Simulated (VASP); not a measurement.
# Zr3AlN3 (P6_3/m) in VASP: relaxation of cell and atoms with PBE

Aim: the relaxation of cell and atoms of Zr3AlN3 with PBE.

Everything below comes from runs of VASP 6.6.1. Logs are shortened: lines on timing, memory, paths and dates and some standing lists are left out, and cuts for length are marked.

## (1) The cell of the first run

It takes space group P6_3/m (No. 176, hexagonal). Conventional cell: a = 6.500 Å, b = 6.500 Å, c = 5.050 Å, α = 90.00°, β = 90.00°, γ = 120.00°. Within 2.7 Å of Zr (site symmetry m) lie 5 N at 2.07 to 2.53 Å and 1 Al at 2.60 Å. Within 2.5 Å of Al (site symmetry -6) lie 3 N at 1.86 Å. N (site symmetry m) has 1 Al at 1.86 Å and 5 Zr at 2.07 to 2.53 Å within 2.6 Å.

## (2) Relaxation of cell and atoms, PBE

Contents of INCAR:

```
ALGO = Normal
EDIFF = 1E-7
EDIFFG = -0.08
ENCUT = 600
GGA = PE
GGA_COMPAT = F
IBRION = 2
ISIF = 3
ISMEAR = 0
LASPH = T
LCHARG = F
LREAL = F
LWAVE = F
NELM = 120
NELMIN = 4
NSW = 36
PREC = Accurate
SIGMA = 0.15
```

Contents of KPOINTS:

```
k-points
0
Gamma
  2 2 3
```

Contents of POSCAR:

```
Zr3AlN3
1.0
    6.5000000000      0.0000000000      0.0000000000
   -3.2500000000      5.6291651200      0.0000000000
    0.0000000000      0.0000000000      5.0500000000
Zr Al N
6 2 6
Direct
    0.6400000000      0.9200000000      0.7500000000
    0.0800000000      0.7200000000      0.7500000000
    0.2800000000      0.3600000000      0.7500000000
    0.3600000000      0.0800000000      0.2500000000
    0.9200000000      0.2800000000      0.2500000000
    0.7200000000      0.6400000000      0.2500000000
    0.6666666700      0.3333333300      0.7500000000
    0.3333333300      0.6666666700      0.2500000000
    0.3700000000      0.0600000000      0.7500000000
    0.6900000000      0.6300000000      0.7500000000
    0.9400000000      0.3100000000      0.7500000000
    0.3100000000      0.3700000000      0.2500000000
    0.0600000000      0.6900000000      0.2500000000
    0.6300000000      0.9400000000      0.2500000000
```

Potentials or basis: VASP PAW PBE potentials, release 64 (Zr_sv, Al, N).

Started as:

```console
cat potpaw_PBE.64/Zr_sv/POTCAR potpaw_PBE.64/Al/POTCAR potpaw_PBE.64/N/POTCAR > POTCAR
mpirun -np 1 vasp_std > vasp.out
```

OUTCAR:

```text
EDIFF = 1E-7
   EDIFFG = -0.08
   ENCUT = 600
   GGA = PE
   IBRION = 2
   ISIF = 3
   ISMEAR = 0
   LASPH = T
   LREAL = F
   NELM = 120
   NELMIN = 4
   NSW = 36
   PREC = Accurate

 ion  position               nearest neighbor table
   1  0.640  0.920  0.750-  10 2.07  11 2.30   9 2.35  14 2.53  14 2.53   7 2.60   8 3.13   8 3.13
                             3 3.19   2 3.19   5 3.30   5 3.30   6 3.30   6 3.30   4 3.56   4 3.56
   2  0.080  0.720  0.750-   9 2.07  10 2.30  11 2.35  13 2.53  13 2.53   7 2.60   8 3.13   8 3.13
                             3 3.19   1 3.19   4 3.30   4 3.30   6 3.30   6 3.30   5 3.56   5 3.56
   3  0.280  0.360  0.750-  11 2.07   9 2.30  10 2.35  12 2.53  12 2.53   7 2.60   8 3.13   8 3.13
                             1 3.19   2 3.19   4 3.30   4 3.30   5 3.30   5 3.30   6 3.56   6 3.56
   4  0.360  0.080  0.250-  12 2.07  13 2.30  14 2.35   9 2.53   9 2.53   8 2.60   7 3.13   7 3.13
                             6 3.19   5 3.19   2 3.30   2 3.30   3 3.30   3 3.30   1 3.56   1 3.56
   5  0.920  0.280  0.250-  14 2.07  12 2.30  13 2.35  11 2.53  11 2.53   8 2.60   7 3.13   7 3.13
                             6 3.19   4 3.19   1 3.30   1 3.30   3 3.30   3 3.30   2 3.56   2 3.56
   6  0.720  0.640  0.250-  13 2.07  14 2.30  12 2.35  10 2.53  10 2.53   8 2.60   7 3.13   7 3.13
                             4 3.19   5 3.19   1 3.30   1 3.30   2 3.30   2 3.30   3 3.56   3 3.56
   7  0.667  0.333  0.750-  11 1.86   9 1.86  10 1.86   1 2.60   2 2.60   3 2.60   5 3.13   5 3.13
                             4 3.13   4 3.13   6 3.13   6 3.13
   8  0.333  0.667  0.250-  13 1.86  14 1.86  12 1.86   4 2.60   5 2.60   6 2.60   2 3.13   2 3.13
                             1 3.13   1 3.13   3 3.13   3 3.13
   9  0.370  0.060  0.750-   7 1.86   2 2.07   3 2.30   1 2.35   4 2.53   4 2.53
  10  0.690  0.630  0.750-   7 1.86   1 2.07   2 2.30   3 2.35   6 2.53   6 2.53
  11  0.940  0.310  0.750-   7 1.86   3 2.07   1 2.30   2 2.35   5 2.53   5 2.53
  12  0.310  0.370  0.250-   8 1.86   4 2.07   5 2.30   6 2.35   3 2.53   3 2.53
  13  0.060  0.690  0.250-   8 1.86   6 2.07   4 2.30   5 2.35   2 2.53   2 2.53
  14  0.630  0.940  0.250-   8 1.86   5 2.07   6 2.30   4 2.35   1 2.53   1 2.53

  LATTYP: Found a hexagonal cell.
 ALAT       =     6.5000000000
 C/A-ratio  =     0.7769230769

  Lattice vectors:

 A1 = (   6.5000000000,   0.0000000000,   0.0000000000)
 A2 = (  -3.2500000000,   5.6291651200,   0.0000000000)
 A3 = (   0.0000000000,   0.0000000000,   5.0500000000)

Analysis of symmetry for initial positions (statically):
=====================================================================
 Subroutine PRICEL returns:
 Original cell was already a primitive cell.

 Routine SETGRP: Setting up the symmetry group for a
 hexagonal supercell.

 Subroutine GETGRP returns: Found 12 space group operations
 (whereof  6 operations were pure point group operations)
 out of a pool of 24 trial point group operations.

The static configuration has the point symmetry S_6 .
 The point group associated with its full space group is C_6h.

Analysis of symmetry for dynamics (positions and initial velocities):
=====================================================================
 Subroutine PRICEL returns:
 Original cell was already a primitive cell.

 Routine SETGRP: Setting up the symmetry group for a
 hexagonal supercell.
[... 129 lines left out ...]
     AMIX_MAG =   1.60;   BMIX_MAG =  1.00
  volume/ion in A,a.u.               =      13.20        89.07
  Fermi-wavevector in a.u.,A,eV,Ry     =   1.368779  2.586616 25.491258  1.873555
  Thomas-Fermi vector in A             =   2.494712
   LORBIT       =      0    0 simple, 1 ext, 2 COOP (PROOUT), +10 PAW based schemes
   GGA     = PE    functional components
   LHFCALC =     F    Hartree Fock is set to
   AEXX    =    0.0000 exact exchange contribution
   IVDW    =     0    specifies the selected vdW correction
   LEPSILON=     F    determine dielectric tensor
   LRPA    =     F    only Hartree local field effects (RPA)
 conjugate gradient relaxation of ions
 non-spin polarized calculation
 Gauss-broadening in eV      SIGMA  =   0.15
  energy-cutoff  :      600.00
  volume of cell :      184.78
 maximum number of plane-waves:      6182
 NGX is ok and might be reduce to    54

--------------------------------------- Ionic step        1  -------------------------------------------

 number of electron     108.0000007 magnetization

 Free energy of the ion-electron system (eV)
  ---------------------------------------------------
  ext. energy  EPLUGINS =         0.00000000
  ---------------------------------------------------
  free energy    TOTEN  =      -123.03041962 eV

  energy without entropy =     -122.93926382  energy(sigma->0) =     -122.98484172

------------------------ aborting loop because EDIFF is reached ----------------------------------------

  FORCE on cell =-STRESS in cart. coord.  units (eV):
  Direction    XX          YY          ZZ          XY          YZ          ZX
  --------------------------------------------------------------------------------------
  -------------------------------------------------------------------------------------
  Total       20.5527943     20.5527943    -17.8406755     -0.0000017      0.0000000      0.0000000
  in kB      178.2102730    178.2102727   -154.6938872     -0.0000152      0.0000000      0.0000000
  external PRESSURE =      67.2422195 kB  Pullay stress =       0.0000000 kB
[... 83 lines left out ...]
--------------------------------------- Ionic step        3  -------------------------------------------

 number of electron     107.9999997 magnetization

 E-fermi :   9.9717     XC(G=0): -11.5275

 val. band max:        9.8811361301   @ k =   0.0000   0.0000   0.3333
 cond. band min:       9.9852538478   @ k =   0.5000   0.0000   0.3333
 fundamental gap:      0.1041177177
 Fermi energy:         9.9716505722

 k-point     1 :       0.0000    0.0000    0.0000
  band No.  band energies     occupation
      1     -39.7290      2.00000
      2     -39.6746      2.00000
      3     -39.6746      2.00000
      4     -39.6464      2.00000
      5     -39.6464      2.00000
      6     -39.6383      2.00000
[... 544 lines left out ...]
--------------------------------------- Ionic step        9  -------------------------------------------

 number of electron     108.0000004 magnetization

 Free energy of the ion-electron system (eV)
  ---------------------------------------------------
  ext. energy  EPLUGINS =         0.00000000
  ---------------------------------------------------
  free energy    TOTEN  =      -125.35247261 eV

  energy without entropy =     -125.29225492  energy(sigma->0) =     -125.32236377

 E-fermi :  10.5115     XC(G=0): -11.7719

 val. band max:       10.4809691690   @ k =   0.5000   0.0000   0.0000
 cond. band min:      10.6453086965   @ k =   0.0000   0.0000   0.0000
 fundamental gap:      0.1643395276
 Fermi energy:        10.5114641487

 k-point     1 :       0.0000    0.0000    0.0000
  band No.  band energies     occupation
      1     -38.9747      2.00000
      2     -38.9100      2.00000
      3     -38.9100      2.00000
      4     -38.8536      2.00000
      5     -38.8536      2.00000
      6     -38.8323      2.00000
[... 298 lines left out ...]
  FREE ENERGIE OF THE ION-ELECTRON SYSTEM (eV)
  ---------------------------------------------------
  free  energy   TOTEN  =      -125.3524726113 eV

  energy  without entropy=     -125.2922549214  energy(sigma->0) =     -125.32236377

 reached required accuracy - stopping structural energy minimisation
```

OSZICAR:

```text
N       E                     dE             d eps       ncg     rms          rms(c)
DAV:   1     0.117315762457E+04    0.11732E+04   -0.62352E+04   512   0.189E+03
DAV:   2    -0.243182748679E+02   -0.11975E+04   -0.11675E+04   600   0.517E+02
DAV:   3    -0.137441690077E+03   -0.11312E+03   -0.11231E+03   736   0.139E+02
[... 113 lines left out ...]
DAV:   7    -0.125352463979E+03   -0.28745E-04   -0.32294E-05   760   0.197E-02    0.147E-02
DAV:   8    -0.125352472588E+03   -0.86095E-05   -0.58985E-06   672   0.104E-02    0.282E-03
DAV:   9    -0.125352472202E+03    0.38607E-06   -0.53408E-07   608   0.265E-03    0.853E-04
DAV:  10    -0.125352472656E+03   -0.45415E-06   -0.55207E-08   352   0.115E-03    0.237E-04
DAV:  11    -0.125352472611E+03    0.45067E-07   -0.22280E-08   352   0.639E-04
   9 F= -.12535247E+03 E0= -.12532236E+03  d E =-.107996E-01
```

CONTCAR:

```text
Zr3AlN3
   1.00000000000000
     6.8216556668884474    0.0000001959021680    0.0000000000000000
    -3.4108280031004776    5.9077270001892064   -0.0000000000000000
    -0.0000000000000000   -0.0000000000000000    4.6207802721736471
  Zr              Al              N
     6     2     6
Direct
[... 18 lines left out ...]
  0.00000000E+00  0.00000000E+00  0.00000000E+00
  0.00000000E+00  0.00000000E+00  0.00000000E+00
  0.00000000E+00  0.00000000E+00  0.00000000E+00
  0.00000000E+00  0.00000000E+00  0.00000000E+00
  0.00000000E+00  0.00000000E+00  0.00000000E+00
  0.00000000E+00  0.00000000E+00  0.00000000E+00
  0.00000000E+00  0.00000000E+00  0.00000000E+00
  0.00000000E+00  0.00000000E+00  0.00000000E+00
  0.00000000E+00  0.00000000E+00  0.00000000E+00
  0.00000000E+00  0.00000000E+00  0.00000000E+00
  0.00000000E+00  0.00000000E+00  0.00000000E+00
```

Run time: 14 min. Hardware: 1 thread of Oxide Virtual Turin-like, shared host; peak memory 0.34 GiB.

What came out:

* Free energy: -125.3525 eV
* Relaxed volume: 13.30 Å³/atom
* Relaxed cell: a = 6.822 Å, b = 6.822 Å, c = 4.621 Å, α = 90.00°, β = 90.00°, γ = 120.00°
* Space group after relaxing (to 0.1 Å): P6_3/m (No. 176)
* Energy gained by relaxing: 165.9 meV/atom
* Ionic steps: 9
* Pressure after relaxing: -0.4 GPa
* Largest force after relaxing: 0.077 eV/Å
* Band gap on the k mesh: zero (bands 54 and 55 overlap by 1.51 eV)

Forces in eV/Å, atoms in the order of the input:
```
Zr   0.043 -0.011  0.000
Zr  -0.013  0.043  0.000
Zr  -0.031 -0.032  0.000
Zr  -0.043  0.011  0.000
Zr   0.013 -0.043  0.000
Zr   0.031  0.032  0.000
Al   0.000  0.000  0.000
Al   0.000  0.000  0.000
N   -0.077 -0.007  0.000
N    0.033  0.070  0.000
N    0.044 -0.063  0.000
N   -0.033 -0.070  0.000
N   -0.044  0.063  0.000
N    0.077  0.007  0.000
```

The path:
| step | energy change (eV) | largest force (eV/Å) | pressure (GPa) | volume (Å³) |
| --- | --- | --- | --- | --- |
| 1 | 0.0000 | 1.3209 | 6.72 | 184.78 |
| 2 | -1.5504 | 0.6783 | -11.90 | 198.85 |
| 3 | -1.6331 | 0.6423 | -9.24 | 195.71 |
| 4 | -1.9631 | 0.7460 | 8.08 | 179.31 |
| 5 | -2.1590 | 0.7056 | 0.63 | 185.07 |
| 6 | -2.2822 | 0.3877 | 0.94 | 184.83 |
| 7 | -2.3113 | 0.1737 | 1.32 | 184.65 |
| 8 | -2.3144 | 0.0951 | -1.74 | 187.56 |
| 9 | -2.3221 | 0.0774 | -0.37 | 186.22 |

Final structure:
```xyz
14
Lattice="6.8217 0.0000 0.0000 -3.4108 5.9077 0.0000 0.0000 0.0000 4.6208" Properties=species:S:1:pos:R:3 pbc="T T T"
Zr    1.3501    5.4170    3.4656
Zr   -1.9555    4.3685    3.4656
Zr    0.6053    2.0300    3.4656
Zr    2.0607    0.4908    1.1552
Zr    5.3663    1.5393    1.1552
Zr    2.8055    3.8777    1.1552
Al    3.4108    1.9692    3.4656
Al    0.0000    3.9385    1.1552
N     2.3768    0.4352    3.4656
N     2.5993    3.6318    3.4656
N     5.2564    1.8408    3.4656
N     0.8115    2.2760    1.1552
N    -1.8456    4.0669    1.1552
N     1.0340    5.4726    1.1552
```

Caveat: the k points lie up to 0.53 Å⁻¹ apart in the final cell, too coarse for converged energies and pressures of a metal; the relaxation stopped at a loose force limit of 0.08 eV/Å, so its end isn't a converged minimum.

The gap in the log of VASP goes by the Fermi energy; the results here count the filled bands.